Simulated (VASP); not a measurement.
Set up this calculation in VASP 6.6.1, as the native input.

| Quantity | Value |
| --- | --- |
| Task | single point |
| Functional | PBEsol |
| Potentials or basis | VASP PAW PBE potentials, release 64 (Ti_sv, Al) |
| Cutoff | 520 eV |
| k mesh | 14 × 14 × 10 |
| Occupations | gaussian, width 0.1 eV |
| Spin | no spin polarisation |
| Dipole correction | no |
| Further INCAR settings | ALGO = Fast; EDIFF = 1e-06; NBANDS = 14 |

The structure of TiAl lies in POSCAR:

```
TiAl
1.0
    2.7794230032      0.0000000000      0.0000000000
    0.0000000000      2.7794230032      0.0000000000
    0.0000000000      0.0000000000      4.0189580938
Ti Al
1 1
Direct
    0.5000000000      0.5000000000      0.5000000000
    0.0000000000      0.0000000000      0.0000000000
```

The input as run:

INCAR

```
ALGO     = Fast           # electronic algorithm
EDIFF    = 1E-6           # SCF threshold, eV
ENCUT    = 520            # plane-wave cutoff, eV
GGA      = PS             # functional
ISIF     = 2              # what is computed and relaxed
ISMEAR   = 0              # smearing method
LASPH    = True           # aspherical terms in the spheres
LCHARG   = False          # write CHGCAR
LREAL    = False          # projectors in reciprocal space
LWAVE    = False          # write WAVECAR
NBANDS   = 14             # bands
NELM     = 80             # most SCF steps
PREC     = Accurate       # precision mode
SIGMA    = 0.1            # smearing width, eV
```

KPOINTS

```
k-points
0
Gamma
  14 14 10
```

Potentials or basis: VASP PAW PBE potentials, release 64 (Ti_sv, Al).

The run is started by

```sh
$ cat potpaw_PBE.64/Ti_sv/POTCAR potpaw_PBE.64/Al/POTCAR > POTCAR
$ mpirun -np 1 vasp_std > vasp.out
```

It gave:

- Pressure: 1.6 GPa
- Band gap on the k mesh: zero (an odd number of electrons rules out a gap without spin polarisation)

Caveat: the PAW data sets were made with another functional, which shifts forces and pressure a little.

It took 77 s on 1 thread of AMD EPYC 9R45 96-Core Processor (Zen 5), on a shared host, peak memory 0.19 GiB.
